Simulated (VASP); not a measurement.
Input of a VASP 6.6.1 run:

The input INCAR:

```
SYSTEM = MnRh
ALGO     = Normal         ! electronic algorithm
EDIFF    = 1E-7           ! SCF threshold, eV
ENCUT    = 520            ! plane-wave cutoff, eV
ISIF     = 2              ! what is computed and relaxed
ISMEAR   = -1             ! smearing method
ISPIN    = 2              ! spin polarisation
LASPH    = .TRUE.         ! aspherical terms in the spheres
LCHARG   = .TRUE.         ! write CHGCAR
LELF     = .TRUE.         ! ELF
LMAXMIX  = 4              ! l up to which the mixer works
LORBIT   = 11             ! projections on sites
LREAL    = .FALSE.        ! projectors in reciprocal space
LVHAR    = .TRUE.       
LWAVE    = .FALSE.        ! write WAVECAR
MAGMOM   = 4 0            ! initial moments
NBANDS   = 25             ! bands
NELM     = 150            ! most SCF steps
PREC     = Accurate       ! precision mode
SIGMA    = 0.05           ! smearing width, eV
```

File KPOINTS:

```
k-points
0
G
  11 11 11
  0 0 0
```

POSCAR

```
MnRh
1.0
    2.9531546624      0.0000000000      0.0000000000
    0.0000000000      2.9531546624      0.0000000000
    0.0000000000      0.0000000000      2.9531546624
Mn Rh
1 1
Direct
    0.0000000000      0.0000000000      0.0000000000
    0.5000000000      0.5000000000      0.5000000000
```

Potentials or basis: VASP PAW LDA potentials, release 64 (Mn_pv, Rh_pv).

Run with:

```bash
$ cat potpaw_LDA.64/Mn_pv/POTCAR potpaw_LDA.64/Rh_pv/POTCAR > POTCAR
$ mpirun -np 1 vasp_std > vasp.out
```

**Question.** What does it give for the pressure?

**Answer.** 0.0 GPa.

**Question.** What does it give for the net moment?

**Answer.** 3.92 μB per cell.

**Question.** Estimate the site moments.

**Answer.** Mn +3.19; Rh +0.62 μB.

Run time: the LDA single point behind this (2 atoms in its input) needed 24 s of wall time on one MPI rank of Intel Xeon 6975P-C (Granite Rapids). The host was shared with other jobs, which can slow a run.
